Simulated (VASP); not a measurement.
# CmB12 (Fm-3m) in VASP: relaxation of the atoms with PBE

Aim: the relaxation of the atoms of CmB12 with PBE.

Program: VASP 6.6.1. These are calculated values, not measurements. Logs are shortened: lines on timing, memory, paths and dates and some standing lists are left out, and cuts for length are marked.

**1. The cell of the first run**

Symmetry: Fm-3m, No. 225, cubic system. The conventional cell has a = 7.710 Å, b = 7.710 Å, c = 7.710 Å, α = 90.00°, β = 90.00°, γ = 90.00°. Cm (site symmetry m-3m) has 24 B at 2.87 Å within 3.8 Å. B (site symmetry mm2) has 5 B at 1.78 to 1.84 Å within 2.4 Å.

**2. Relaxation of the atoms, PBE, collinear spin (8.81 Å³/atom)**

Contents of INCAR:

```
SYSTEM = CmB12
PREC = Accurate
ENCUT = 450
EDIFF = 1E-7
ISMEAR = 0
SIGMA = 0.05
LREAL = .FALSE.
LASPH = .TRUE.
NELM = 200
ALGO = Normal
ISIF = 2
LWAVE = .FALSE.
LCHARG = .FALSE.
ISPIN = 2
MAGMOM = 7.07 0 0 0 0 0 0 0 0 0 0 0 0
LORBIT = 11
LMAXMIX = 6
GGA = PE
IBRION = 2
NSW = 60
EDIFFG = -0.04
GGA_COMPAT = .FALSE.
NELMIN = 4
```

Contents of KPOINTS:

```
Automatic mesh
0
G
  4 4 4
  0 0 0
```

Contents of POSCAR:

```
CmB12
1.0
    0.0000000000      3.8547874328      3.8547874328
    3.8547874328      0.0000000000      3.8547874328
    3.8547874328      3.8547874328      0.0000000000
Cm B
1 12
Direct
    0.0000000000      0.0000000000      0.0000000000
    0.8367440742      0.5000000000      0.5000000000
    0.1632559258      0.5000000000      0.5000000000
    0.5000000000      0.1632559258      0.8367440742
    0.5000000000      0.8367440742      0.1632559258
    0.5000000000      0.5000000000      0.8367440742
    0.1632559258      0.8367440742      0.5000000000
    0.8367440742      0.1632559258      0.5000000000
    0.5000000000      0.5000000000      0.1632559258
    0.5000000000      0.8367440742      0.5000000000
    0.1632559258      0.5000000000      0.8367440742
    0.5000000000      0.1632559258      0.5000000000
    0.8367440742      0.5000000000      0.1632559258
```

Potentials or basis: VASP PAW PBE potentials, release 64 (Cm, B).

The run is started by

```
$ cat potpaw_PBE.64/Cm/POTCAR potpaw_PBE.64/B/POTCAR > POTCAR
$ mpirun -np 1 vasp_std > vasp.out
```

OUTCAR:

```text
SYSTEM = CmB12
   PREC = Accurate
   ENCUT = 450
   EDIFF = 1E-7
   ISMEAR = 0
   LREAL = .FALSE.
   LASPH = .TRUE.
   NELM = 200
   ISIF = 2
   ISPIN = 2
   LORBIT = 11
   GGA = PE
   IBRION = 2
   NSW = 60
   EDIFFG = -0.04
   NELMIN = 4

 ion  position               nearest neighbor table
   1  0.000  0.000  0.000-
   2  0.837  0.500  0.500-   3 1.78   6 1.84   8 1.84  10 1.84  13 1.84
   3  0.163  0.500  0.500-   2 1.78   7 1.84   9 1.84  11 1.84  12 1.84
   4  0.500  0.163  0.837-   5 1.78   6 1.84   8 1.84  11 1.84  12 1.84
   5  0.500  0.837  0.163-   4 1.78   7 1.84   9 1.84  10 1.84  13 1.84
   6  0.500  0.500  0.837-   9 1.78   4 1.84   2 1.84  10 1.84  11 1.84
   7  0.163  0.837  0.500-   8 1.78   5 1.84   3 1.84  10 1.84  11 1.84
   8  0.837  0.163  0.500-   7 1.78   4 1.84   2 1.84  12 1.84  13 1.84
   9  0.500  0.500  0.163-   6 1.78   5 1.84   3 1.84  12 1.84  13 1.84
  10  0.500  0.837  0.500-  12 1.78   5 1.84   6 1.84   7 1.84   2 1.84
  11  0.163  0.500  0.837-  13 1.78   4 1.84   6 1.84   7 1.84   3 1.84
  12  0.500  0.163  0.500-  10 1.78   4 1.84   8 1.84   9 1.84   3 1.84
  13  0.837  0.500  0.163-  11 1.78   5 1.84   8 1.84   9 1.84   2 1.84

  LATTYP: Found a face centered cubic cell.
 ALAT       =     7.7095748656

  Lattice vectors:

 A1 = (   0.0000000000,   3.8547874328,   3.8547874328)
 A2 = (   3.8547874328,   0.0000000000,   3.8547874328)
 A3 = (   3.8547874328,   3.8547874328,   0.0000000000)

Analysis of symmetry for initial positions (statically):
=====================================================================
 Subroutine PRICEL returns:
 Original cell was already a primitive cell.

 Routine SETGRP: Setting up the symmetry group for a
 face centered cubic supercell.

 Subroutine GETGRP returns: Found 48 space group operations
 (whereof 48 operations were pure point group operations)
 out of a pool of 48 trial point group operations.

The static configuration has the point symmetry O_h .

Analysis of symmetry for dynamics (positions and initial velocities):
[... 243 lines left out ...]

 spin component 1

 k-point     1 :       0.0000    0.0000    0.0000
  band No.  band energies     occupation
      1     -44.4283      1.00000
      2     -14.3500      1.00000
      3     -14.3500      1.00000
      4     -14.3500      1.00000
      5      -7.2640      1.00000
      6      -2.3610      1.00000
[... 317 lines left out ...]
     37      12.1404      0.00000
     38      12.4818      0.00000
 Fermi energy:         6.7934371063

 spin component 2

 k-point     1 :       0.0000    0.0000    0.0000
  band No.  band energies     occupation
      1     -40.8772      1.00000
      2     -11.8895      1.00000
      3     -11.8895      1.00000
      4     -11.8895      1.00000
      5      -7.2616      1.00000
      6      -2.3474      1.00000
[... 317 lines left out ...]
     37      12.2829      0.00000
     38      13.0183      0.00000

------------------------ aborting loop because EDIFF is reached ----------------------------------------

  FORCE on cell =-STRESS in cart. coord.  units (eV):
  Direction    XX          YY          ZZ          XY          YZ          ZX
  --------------------------------------------------------------------------------------
  -------------------------------------------------------------------------------------
  Total      -10.7294757    -10.7294757    -10.7294757     -0.0000000     -0.0000000      0.0000000
  in kB     -150.0575267   -150.0575267   -150.0575267     -0.0000000     -0.0000000      0.0000000
  external PRESSURE =    -150.0575267 kB  Pullay stress =       0.0000000 kB

 VOLUME and BASIS-vectors are now :
 -----------------------------------------------------------------------------
  energy-cutoff  :      450.00
  volume of cell :      114.56
      direct lattice vectors                 reciprocal lattice vectors
     0.000000000  3.854787433  3.854787433    -0.129708838  0.129708838  0.129708838
     3.854787433  0.000000000  3.854787433     0.129708838 -0.129708838  0.129708838
     3.854787433  3.854787433  0.000000000     0.129708838  0.129708838 -0.129708838

 POSITION                                       TOTAL-FORCE (eV/Angst)
 -----------------------------------------------------------------------------------
      3.85479      0.00000      3.85479         0.000000     -0.000000      0.000000
      3.85479      5.15525      5.15525         0.000000     -0.022771     -0.022771
      3.85479      2.55433      2.55433         0.000000      0.022771      0.022771
      3.85479      5.15525      2.55433         0.000000     -0.022771      0.022771
      3.85479      2.55433      5.15525         0.000000      0.022771     -0.022771
      5.15525      5.15525      3.85479        -0.022771     -0.022771      0.000000
      5.15525      2.55433      3.85479        -0.022771      0.022771      0.000000
      2.55433      5.15525      3.85479         0.022771     -0.022771      0.000000
      2.55433      2.55433      3.85479         0.022771      0.022771      0.000000
      5.15525      3.85479      5.15525        -0.022771     -0.000000     -0.022771
      5.15525      3.85479      2.55433        -0.022771     -0.000000      0.022771
      2.55433      3.85479      2.55433         0.022771     -0.000000      0.022771
      2.55433      3.85479      5.15525         0.022771     -0.000000     -0.022771
 -----------------------------------------------------------------------------------
    total drift:                                0.000000      0.000000     -0.000000

  FREE ENERGIE OF THE ION-ELECTRON SYSTEM (eV)
  ---------------------------------------------------
  free  energy   TOTEN  =      -100.5918561714 eV

  energy  without entropy=     -100.5857540455  energy(sigma->0) =     -100.58880511

 reached required accuracy - stopping structural energy minimisation

 total charge

# of ion       s       p       d       f       tot
--------------------------------------------------
    1        2.128   6.276   0.842   6.991  16.237
    2        0.675   1.220   0.000   0.000   1.895
    3        0.675   1.220   0.000   0.000   1.895
    4        0.675   1.220   0.000   0.000   1.895
    5        0.675   1.220   0.000   0.000   1.895
    6        0.675   1.220   0.000   0.000   1.895
    7        0.675   1.220   0.000   0.000   1.895
    8        0.675   1.220   0.000   0.000   1.895
    9        0.675   1.220   0.000   0.000   1.895
   10        0.675   1.220   0.000   0.000   1.895
   11        0.675   1.220   0.000   0.000   1.895
   12        0.675   1.220   0.000   0.000   1.895
   13        0.675   1.220   0.000   0.000   1.895
--------------------------------------------------
tot         10.232  20.916   0.842   6.991  38.980

 magnetization (x)

# of ion       s       p       d       f       tot
--------------------------------------------------
    1        0.015  -0.096   0.061   6.419   6.400
    2       -0.001  -0.010   0.000   0.000  -0.012
    3       -0.001  -0.010   0.000   0.000  -0.012
    4       -0.001  -0.010   0.000   0.000  -0.012
    5       -0.001  -0.010   0.000   0.000  -0.012
    6       -0.001  -0.010   0.000   0.000  -0.012
    7       -0.001  -0.010   0.000   0.000  -0.012
    8       -0.001  -0.010   0.000   0.000  -0.012
    9       -0.001  -0.010   0.000   0.000  -0.012
   10       -0.001  -0.010   0.000   0.000  -0.012
   11       -0.001  -0.010   0.000   0.000  -0.012
   12       -0.001  -0.010   0.000   0.000  -0.012
   13       -0.001  -0.010   0.000   0.000  -0.012
--------------------------------------------------
tot         -0.003  -0.219   0.061   6.419   6.259
```

It took 5.1 min on 1 thread of Intel Xeon 8259CL, shared host; peak memory 0.32 GiB.

What came out:

```yaml
Free_energy: -100.5919 eV
Energy_gained_by_relaxing: 0.1 meV/atom
Ionic_steps: 2
Pressure_after_relaxing: -15.0 GPa
Largest_force_after_relaxing: 0.032 eV/Å
Net_moment: 6.37 μB per cell
Site_moments: Cm +6.40; B -0.01 μB
Valence_electrons_inside_the_program's_atomic_spheres: Cm 16.24; B 1.90
```

Forces on the atoms (eV/Å):
```
Cm   0.000  0.000  0.000
B    0.000 -0.023 -0.023
B    0.000  0.023  0.023
B    0.000 -0.023  0.023
B    0.000  0.023 -0.023
B   -0.023 -0.023  0.000
B   -0.023  0.023  0.000
B    0.023 -0.023  0.000
B    0.023  0.023  0.000
B   -0.023  0.000 -0.023
B   -0.023  0.000  0.023
B    0.023  0.000  0.023
B    0.023  0.000 -0.023
```

Step by step:
```
step  energy change (eV)  largest force (eV/Å)  pressure (GPa)
   1              0.0000                0.0698          -14.94
   2             -0.0008                0.0322          -15.01
```

Final structure:
```
Cm B
1.0
     0.00000    3.85479    3.85479
     3.85479    0.00000    3.85479
     3.85479    3.85479    0.00000
Cm B
1 12
Cartesian
  3.8548 0.0000 3.8548
  3.8548 5.1552 5.1552
  3.8548 2.5543 2.5543
  3.8548 5.1552 2.5543
  3.8548 2.5543 5.1552
  5.1552 5.1552 3.8548
  5.1552 2.5543 3.8548
  2.5543 5.1552 3.8548
  2.5543 2.5543 3.8548
  5.1552 3.8548 5.1552
  5.1552 3.8548 2.5543
  2.5543 3.8548 2.5543
  2.5543 3.8548 5.1552
```

Levels at points of the mesh, in eV from the Fermi level:
Spin up:
```csv
k point,band 27,band 28,band 29,band 30,band 31,band 32,band 33,band 34
"(0.00, 0.00, 0.00)",-1.13,-1.13,-0.59,-0.59,3.20,3.20,3.20,4.84
"(0.50, 0.00, 0.00)",-2.04,-1.94,-0.54,-0.54,2.25,2.25,2.97,2.97
"(0.50, 0.50, 0.00)",-1.52,-1.43,-1.43,-0.75,-0.75,-0.48,3.97,4.02
```
Spin down:
| k point | band 21 | band 22 | band 23 | band 24 | band 25 | band 26 |
| --- | --- | --- | --- | --- | --- | --- |
| (0.00, 0.00, 0.00) | -1.08 | -0.59 | -0.59 | 0.82 | 0.82 | 0.82 |
| (0.50, 0.00, 0.00) | -1.97 | -1.08 | -1.08 | 0.77 | 0.77 | 0.80 |
| (0.50, 0.50, 0.00) | -1.53 | -1.53 | -1.21 | -1.21 | -1.19 | 1.43 |

Caveat: the magnetic or orbital state may not be the lowest; spin-orbit coupling is left out, which moves the levels of the heavy elements.
